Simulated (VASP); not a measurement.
# GaC18 in VASP: notebook

The runs below take GaC18 through single point, with LDA.

Everything below comes from runs of VASP 6.6.1. Logs are shortened: lines on timing, memory, paths and dates and some standing lists are left out, and cuts for length are marked.

## Step 1: The cell of the first run

The cell holds a slab with vacuum, 19 atoms: a = 7.398 Å, b = 7.398 Å, c = 12.000 Å, α = 90.00°, β = 90.00°, γ = 120.00°.

## Step 2: Single point, LDA, collinear spin, zero start

INCAR

```
SYSTEM = GaC18
PREC     = Accurate       ! precision mode
ENCUT    = 520            ! plane-wave cutoff, eV
EDIFF    = 1E-6           ! SCF threshold, eV
ISMEAR   = 0              ! smearing method
SIGMA    = 0.02           ! smearing width, eV
LREAL    = Auto         
LASPH    = .TRUE.         ! aspherical terms in the spheres
NELM     = 150            ! most SCF steps
ALGO     = Normal         ! electronic algorithm
ISIF     = 2              ! what is computed and relaxed
LWAVE    = .FALSE.        ! write WAVECAR
LCHARG   = .TRUE.         ! write CHGCAR
ISPIN    = 2              ! spin polarisation
MAGMOM   = 0 0 0 0 0 0 0 0 0 0 0 0 0 0 0 0 0 0 0 ! initial moments
LORBIT   = 11             ! projections on sites
GGA      = CA             ! functional
LELF     = .TRUE.         ! ELF
LVHAR    = .TRUE.       
NBANDS   = 62             ! bands
```

KPOINTS

```
regular mesh
0
G
  2 2 1
  0 0 0
```

POSCAR

```
GaC18
1.0
    7.3980000000      0.0000000000      0.0000000000
   -3.6990000000      6.4068560000      0.0000000000
    0.0000000000      0.0000000000     12.0000000000
C Ga
18 1
Direct
   -0.0058862320     -0.0036389143      0.0810407500
    0.2162060193      0.1076223658      0.0820490000
   -0.0066259920      0.3306450153      0.0816135833
    0.2150481060      0.4404736114      0.0825455833
   -0.0069000942      0.6621370919      0.0833093333
    0.2149024603      0.7736008114      0.0830566667
    0.3260652737     -0.0041560166      0.0828751667
    0.5477276589      0.1075004651      0.0829190833
    0.3261400996      0.3293264278      0.0825827500
    0.5479350283      0.4397248822      0.0836590000
    0.3253636382      0.6622411991      0.0836455000
    0.5471639983      0.7729305919      0.0841265833
    0.6584648501     -0.0037664340      0.0825622500
    0.8822363793      0.1084892496      0.0803056667
    0.6592826200      0.3292494790      0.0828663333
    0.8815151480      0.4404255379      0.0827080833
    0.6587392751      0.6614682771      0.0843035833
    0.8818818148      0.7727982336      0.0833149167
    0.8187622259      0.9463830621      0.2580155000
```

Potentials or basis: VASP PAW LDA potentials, release 64 (C, Ga_d).

On the command line:

```
> cat potpaw_LDA.64/C/POTCAR potpaw_LDA.64/Ga_d/POTCAR > POTCAR
> mpirun -np 1 vasp_std > vasp.out
```

OUTCAR:

```text
SYSTEM = GaC18
   PREC = Accurate
   ENCUT = 520
   EDIFF = 1E-6
   ISMEAR = 0
   LREAL = Auto
   LASPH = .TRUE.
   NELM = 150
   ISIF = 2
   ISPIN = 2
   LORBIT = 11
   GGA = CA

 ion  position               nearest neighbor table
   1  0.994  0.996  0.081-   2 1.42  18 1.43  14 1.44  19 2.42
   2  0.216  0.108  0.082-   7 1.42   9 1.42   1 1.42
   3  0.993  0.331  0.082-  16 1.42   4 1.42  14 1.42
   4  0.215  0.440  0.083-   3 1.42  11 1.42   9 1.42
   5  0.993  0.662  0.083-  16 1.42   6 1.42  18 1.42
   6  0.215  0.774  0.083-   5 1.42  11 1.42   7 1.42
   7  0.326  0.996  0.083-   2 1.42   8 1.42   6 1.42
   8  0.548  0.108  0.083-   7 1.42  15 1.42  13 1.42
   9  0.326  0.329  0.083-   2 1.42  10 1.42   4 1.42
  10  0.548  0.440  0.084-  17 1.42   9 1.42  15 1.42
  11  0.325  0.662  0.084-   4 1.42  12 1.42   6 1.42
  12  0.547  0.773  0.084-  11 1.42  17 1.43  13 1.43
  13  0.658  0.996  0.083-   8 1.42  12 1.43  14 1.43
  14  0.882  0.108  0.080-   3 1.42  13 1.43   1 1.44  19 2.38
  15  0.659  0.329  0.083-   8 1.42  10 1.42  16 1.42
  16  0.882  0.440  0.083-   3 1.42   5 1.42  15 1.42
  17  0.659  0.661  0.084-  10 1.42  12 1.43  18 1.43
  18  0.882  0.773  0.083-   5 1.42  17 1.43   1 1.43
  19  0.819  0.946  0.258-  14 2.38   1 2.42

  LATTYP: Found a hexagonal cell.
 ALAT       =     7.3980000000
 C/A-ratio  =     1.6220600162

  Lattice vectors:

 A1 = (   7.3980000000,   0.0000000000,   0.0000000000)
 A2 = (  -3.6990000000,   6.4068560000,   0.0000000000)
 A3 = (   0.0000000000,   0.0000000000,  12.0000000000)

Analysis of symmetry for initial positions (statically):
=====================================================================
 Subroutine PRICEL returns:
 Original cell was already a primitive cell.

 Routine SETGRP: Setting up the symmetry group for a
 hexagonal supercell.

 Subroutine GETGRP returns: Found  1 space group operations
 (whereof  1 operations were pure point group operations)
 out of a pool of 24 trial point group operations.

The static configuration has the point symmetry C_1 .

Analysis of symmetry for dynamics (positions and initial velocities):
=====================================================================
 Subroutine PRICEL returns:
 Original cell was already a primitive cell.

 Routine SETGRP: Setting up the symmetry group for a
 hexagonal supercell.

 Subroutine GETGRP returns: Found  1 space group operations
 (whereof  1 operations were pure point group operations)
 out of a pool of 24 trial point group operations.

The dynamic configuration has the point symmetry C_1 .

Analysis of structural, dynamic, and magnetic symmetry:
=====================================================================
 Subroutine PRICEL returns:
 Original cell was already a primitive cell.

 Routine SETGRP: Setting up the symmetry group for a
 hexagonal supercell.

 Subroutine GETGRP returns: Found  1 space group operations
 (whereof  1 operations were pure point group operations)
 out of a pool of 24 trial point group operations.

The overall configuration has the point symmetry C_1 .

 Subroutine INISYM returns: Found  1 space group operations
 (whereof  1 operations are pure point group operations),
 and found     1 'primitive' translations

----------------------------------------------------------------------------------------

                                     Primitive cell

  volume of cell :     568.7750

  direct lattice vectors                    reciprocal lattice vectors
     7.398000000  0.000000000  0.000000000     0.135171668  0.078041398  0.000000000
    -3.699000000  6.406856000  0.000000000     0.000000000  0.156082796  0.000000000
     0.000000000  0.000000000 12.000000000     0.000000000  0.000000000  0.083333333

  length of vectors
     7.398000000  7.398000054 12.000000000     0.156082797  0.156082796  0.083333333

  position of ions in fractional coordinates (direct lattice)
     0.994113768  0.996361086  0.081040750
     0.216206019  0.107622366  0.082049000
     0.993374008  0.330645015  0.081613583
     0.215048106  0.440473611  0.082545583
     0.993099906  0.662137092  0.083309333
     0.214902460  0.773600811  0.083056667
[... 11 lines left out ...]
     0.881881815  0.772798234  0.083314917
     0.818762226  0.946383062  0.258015500

  ion indices of the primitive-cell ions
   primitive index   ion index
                 1           1
                 2           2
                 3           3
                 4           4
                 5           5
[... 36 lines left out ...]
 Subroutine IBZKPT returns following result:
 ===========================================

 Found      4 irreducible k-points:

 Following reciprocal coordinates:
            Coordinates               Weight
  0.000000  0.000000  0.000000      1.000000
  0.500000  0.000000  0.000000      1.000000
  0.000000  0.500000  0.000000      1.000000
  0.500000  0.500000  0.000000      1.000000
   k-points           NKPTS =      4   k-points in BZ     NKDIM =      4   number of bands    NBANDS=     62
   number of dos      NEDOS =    301   number of ions     NIONS =     19
   total plane-waves  NPLWV = 282240
   dimension x,y,z NGX =    56 NGY =   56 NGZ =   90
   dimension x,y,z NGXF=   112 NGYF=  112 NGZF=  180
   ions per type =              18   1
   NGX,Y,Z   is equivalent  to a cutoff of  12.58, 12.58, 12.47 a.u.
   NGXF,Y,Z  is equivalent  to a cutoff of  25.17, 25.17, 24.94 a.u.
 SYSTEM =  GaC18
   PREC   = accura    normal or accurate (medium, high low for compatibility)
   ISTART =      0    job   : 0-new  1-cont  2-samecut
   ICHARG =      2    charge: 1-file 2-atom 10-const
   ISPIN  =      2    spin polarized calculation?
   LNONCOLLINEAR =      F non collinear calculations
   LSORBIT =      F    spin-orbit coupling
   LASPH  =      T    aspherical Exc in radial PAW
   ENCUT  =  520.0 eV  38.22 Ry    6.18 a.u.  13.76 13.76 22.31*2*pi/ulx,y,z
   NELM   =    150;   NELMIN=  2; NELMDL= -5     # of ELM steps
   EDIFF  = 0.1E-05   stopping-criterion for ELM
   LREAL  =      T    real-space projection
   EDIFFG = 0.1E-04   stopping-criterion for IOM
   NSW    =      0    number of steps for IOM
   IBRION =     -1    ionic relax: 0-MD 1-quasi-New 2-CG
   NFREE  =      0    steps in history (QN), initial steepest desc. (CG)
   ISIF   =      2    stress and relaxation
   ISYM   =      2    0-nonsym 1-usesym 2-fastsym
   POTIM  = 0.5000    time-step for ionic-motion
   TEBEG  =    0.0;   TEEND  =   0.0 temperature during run
   PSTRESS=    0.0 pullay stress
   NELECT =      85.0000    total number of electrons
   NUPDOWN=      -1.0000    fix difference up-down
   EMIN   =  10.00;   EMAX   =-10.00  energy-range for DOS
   EFERMI =   0.00;   METHOD = LEGACY
   ISMEAR =     0;   SIGMA  =   0.02  broadening in eV -4-tet -1-fermi 0-gaus
   EFERMI_NEDOS =   21; number of points for ismear=-14 and -15
   IALGO  =     38    algorithm
   IMIX   =      4    mixing-type and parameters
     AMIX     =   0.40;   BMIX     =  1.00
     AMIX_MAG =   1.60;   BMIX_MAG =  1.00
  volume/ion in A,a.u.               =      29.94       202.01
  Fermi-wavevector in a.u.,A,eV,Ry     =   0.868762  1.641723 10.268969  0.754748
  Thomas-Fermi vector in A             =   1.987487
   LORBIT       =     11    0 simple, 1 ext, 2 COOP (PROOUT), +10 PAW based schemes
   GGA     = CA    functional components
   LHFCALC =     F    Hartree Fock is set to
   AEXX    =    0.0000 exact exchange contribution
   IVDW    =     0    specifies the selected vdW correction
   LEPSILON=     F    determine dielectric tensor
   LRPA    =     F    only Hartree local field effects (RPA)
 spin polarized calculation
 Gauss-broadening in eV      SIGMA  =   0.02
  energy-cutoff  :      520.00
  volume of cell :      568.78
 maximum number of plane-waves:     15363
 NGX is ok and might be reduce to    56

 number of electron      85.0000000 magnetization       0.0000000

 number of electron      85.0000000 magnetization      -0.0000000

 Free energy of the ion-electron system (eV)
  ---------------------------------------------------
  ext. energy  EPLUGINS =         0.00000000
  ---------------------------------------------------
  free energy    TOTEN  =      -183.39045215 eV

  energy without entropy =     -183.39045215  energy(sigma->0) =     -183.39045215

 E-fermi :  -1.3137     XC(G=0):  -4.2103

 val. band max:       -1.4049602683   @ k =   0.0000   0.0000   0.0000
 cond. band min:      -0.1468009097   @ k =   0.0000   0.5000   0.0000
 fundamental gap:      1.2581593587
 Fermi energy:        -1.3137230463

 spin component 1

 k-point     1 :       0.0000    0.0000    0.0000
  band No.  band energies     occupation
      1     -20.7151      1.00000
      2     -18.4172      1.00000
      3     -18.2026      1.00000
      4     -18.1812      1.00000
      5     -17.9853      1.00000
      6     -17.9776      1.00000
[... 217 lines left out ...]
     53       3.8476      0.00000
     54       3.9321      0.00000
 Fermi energy:        -1.3137230463

 spin component 2

 k-point     1 :       0.0000    0.0000    0.0000
  band No.  band energies     occupation
      1     -20.7151      1.00000
      2     -18.4172      1.00000
      3     -18.2026      1.00000
      4     -18.1812      1.00000
      5     -17.9853      1.00000
      6     -17.9776      1.00000
[... 217 lines left out ...]
     53       3.8476      0.00000
     54       3.9320      0.00000
 [bands above 54 left out]

------------------------ aborting loop because EDIFF is reached ----------------------------------------

  FORCE on cell =-STRESS in cart. coord.  units (eV):
  Direction    XX          YY          ZZ          XY          YZ          ZX
  --------------------------------------------------------------------------------------
  -------------------------------------------------------------------------------------
  Total       -5.4687061     -5.4343611     -0.1205670      0.0077495     -0.4568244     -0.1435900
  in kB      -15.4047491    -15.3080030     -0.3396240      0.0218295     -1.2868246     -0.4044774
  external PRESSURE =     -10.3507920 kB  Pullay stress =       0.0000000 kB

 VOLUME and BASIS-vectors are now :
 -----------------------------------------------------------------------------
  energy-cutoff  :      520.00
  volume of cell :      568.78
      direct lattice vectors                 reciprocal lattice vectors
     7.398000000  0.000000000  0.000000000     0.135171668  0.078041398  0.000000000
    -3.699000000  6.406856000  0.000000000     0.000000000  0.156082796  0.000000000
     0.000000000  0.000000000 12.000000000     0.000000000  0.000000000  0.083333333

 POSITION                                       TOTAL-FORCE (eV/Angst)
 -----------------------------------------------------------------------------------
      3.66891      6.38354      0.97249         0.008336      0.012531     -0.003219
      1.20140      0.68952      0.98459         0.028259      0.026476     -0.002442
      6.12592      2.11840      0.97936         0.004087      0.033514      0.000769
     -0.03839      2.82205      0.99055        -0.000490     -0.005881      0.002531
      4.89771      4.24222      0.99971         0.021823      0.004951     -0.002937
     -1.27170      4.95635      0.99668        -0.002754      0.010184     -0.000243
[... 11 lines left out ...]
      3.66558      4.95121      0.99978        -0.012778      0.006382      0.000219
      2.55653      6.06334      3.09619        -0.069734     -0.214526      0.012200
 -----------------------------------------------------------------------------------
    total drift:                               -0.013794     -0.020804      0.004038

  FREE ENERGIE OF THE ION-ELECTRON SYSTEM (eV)
  ---------------------------------------------------
  free  energy   TOTEN  =      -183.3904521538 eV

  energy  without entropy=     -183.3904521538  energy(sigma->0) =     -183.39045215

 total charge

# of ion       s       p       d       tot
------------------------------------------
    1        0.851   1.793   0.000   2.644
    2        0.851   1.804   0.000   2.655
    3        0.851   1.804   0.000   2.655
    4        0.852   1.799   0.000   2.651
    5        0.851   1.804   0.000   2.655
    6        0.852   1.796   0.000   2.648
[... 11 lines left out ...]
   18        0.851   1.790   0.000   2.642
   19        1.224   0.274   9.954  11.452
--------------------------------------------------
tot         16.551  32.639   9.954  59.144

 magnetization (x)

# of ion       s       p       d       tot
------------------------------------------
    1        0.000  -0.000   0.000   0.000
    2       -0.000  -0.000   0.000  -0.000
    3        0.000  -0.000   0.000  -0.000
    4        0.000   0.000   0.000   0.000
    5       -0.000   0.000   0.000   0.000
    6       -0.000   0.000   0.000   0.000
[... 11 lines left out ...]
   18        0.000   0.000   0.000   0.000
   19        0.000   0.000  -0.000   0.000
--------------------------------------------------
tot          0.000   0.000  -0.000   0.000
```

It took 8 min on 1 thread of Intel Xeon 6975P-C (Granite Rapids), shared host; peak memory 0.57 GiB.

Results:

```yaml
Free_energy: -183.3905 eV
Largest_force: 0.226 eV/Å
Net_moment: 0.00 μB per cell
Valence_electrons_inside_the_program's_atomic_spheres: C 2.64, 2.65, 2.66 (each value once); Ga 11.45
```

Forces in eV/Å, atoms in the order of the input:
```
C    0.008  0.013 -0.003
C    0.028  0.026 -0.002
C    0.004  0.034  0.001
C    0.000 -0.006  0.003
C    0.022  0.005 -0.003
C   -0.003  0.010  0.000
C   -0.003  0.008  0.001
C    0.002  0.022 -0.001
C   -0.008  0.006  0.000
C    0.008  0.013  0.000
C   -0.003  0.010 -0.002
C    0.008  0.009  0.001
C    0.000  0.005 -0.003
C   -0.004  0.018 -0.001
C    0.020  0.017 -0.004
C    0.005  0.005  0.005
C   -0.002  0.012 -0.003
C   -0.013  0.006  0.000
Ga  -0.070 -0.215  0.012
```

Caveat: the k points lie up to 0.49 Å⁻¹ apart; there is no dipole correction, which matters where the two faces differ; no moment was typed at the start, so none could form.

(Continued in part 2 of 2.)
